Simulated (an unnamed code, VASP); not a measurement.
# One calculation of P, two programs

The input POSCAR:

```
P
1.0
    1.7257251780      0.9963478961      3.1296800121
   -1.7257251780      0.9963478961      3.1296800121
    0.0000000000     -1.9926957921      3.1296800121
P
2
Direct
    0.7729197500      0.7729197500      0.7729197500
    0.2270802500      0.2270802500      0.2270802500
```

Contents of INCAR.step1:

```
PREC = Accurate
ENCUT = 520
EDIFF = 1E-5
ISMEAR = -1
SIGMA = 0.05
LREAL = F
LASPH = T
NELM = 60
ALGO = Normal
ISIF = 2
LWAVE = T
LCHARG = F
GGA = PE
NBANDS = 12
```

INCAR.step2

```
PREC = Accurate
ENCUT = 520
EDIFF = 1E-6
ISMEAR = -1
SIGMA = 0.05
LREAL = F
LASPH = T
NELM = 60
ALGO = Normal
ISIF = 2
LWAVE = F
LCHARG = F
GGA = PE
LHFCALC = T
AEXX = 0.15
HFSCREEN = 0.2
PRECFOCK = Normal
ISTART = 1
NBANDS = 12
```

Contents of KPOINTS:

```
Automatic mesh
0
Gamma
  5 5 5
```

The input input.yaml:

```yaml
crystal:
  lattice:
    - [1.725725178, 0.9963478961, 3.1296800121]
    - [-1.725725178, 0.9963478961, 3.1296800121]
    - [0.0, -1.9926957921, 3.1296800121]
  atoms:
    - { symbol: P, position: [0.77291975, 0.77291975, 0.77291975] }
    - { symbol: P, position: [0.22708025, 0.22708025, 0.22708025] }
hamiltonian:
  xc: { exchange: pbe, correlation: pbe, exx: { coeff: 0.15, omega: 0.2 } }
  pseudopotentials: { kind: paw }
kpoints:
  mp_grid: { grid: [5, 5, 5] }
scf:
  occupations: { method: fermi_dirac, width: 0.05 }
output:
  forces: true
  stress: true
  eigenvalues: true
```

Alike in both runs: task single point; functional PBE-based screened hybrid with a share of 0.15 of exact exchange and HFSCREEN = 0.2; k mesh 5 × 5 × 5; occupations fermi-dirac, width 0.05 eV; no spin polarisation.

|  | VASP | unnamed code |
| --- | --- | --- |
| version | VASP 6.6.1 | unnamed code |
| potentials or method | VASP PAW PBE potentials, release 64 (P) | unnamed-code PAW |
| plane-wave cutoff (eV) | 520 | 420 |
| valence electrons in the cell | 10 | 10 |

VASP gave:

* gap on the k mesh at the Fermi level (eV): none
* pressure (GPa): -0.2
* traceless stress, the component that is largest in VASP (GPa): -0.40
* rms of the force components (eV/Å): 0.080

Q: Which values does the unnamed code return?

A: gap on the k mesh at the Fermi level (eV): none; pressure (GPa): 0.4; traceless stress, the component that is largest in VASP (GPa): -0.55; rms of the force components (eV/Å): 0.043.

VASP's potentials were made for PBE, not for PBE-based screened hybrid. Atom by atom the forces differ by 0.037 eV/Å (rms over components). A gap of «none» marks a metal or a gap that the smearing closes.

The k mesh is coarse, so the values compare programs but aren't converged.

Time and hardware:

- unnamed code: 36 s of wall time on 1 NVIDIA H100 GPU, with 2 threads of an AMD EPYC 7R13 (Zen 3).

Each time is that of a single run on a shared host, so it is rough. A run may also have computed things that aren't shown. The unnamed code was a development build.
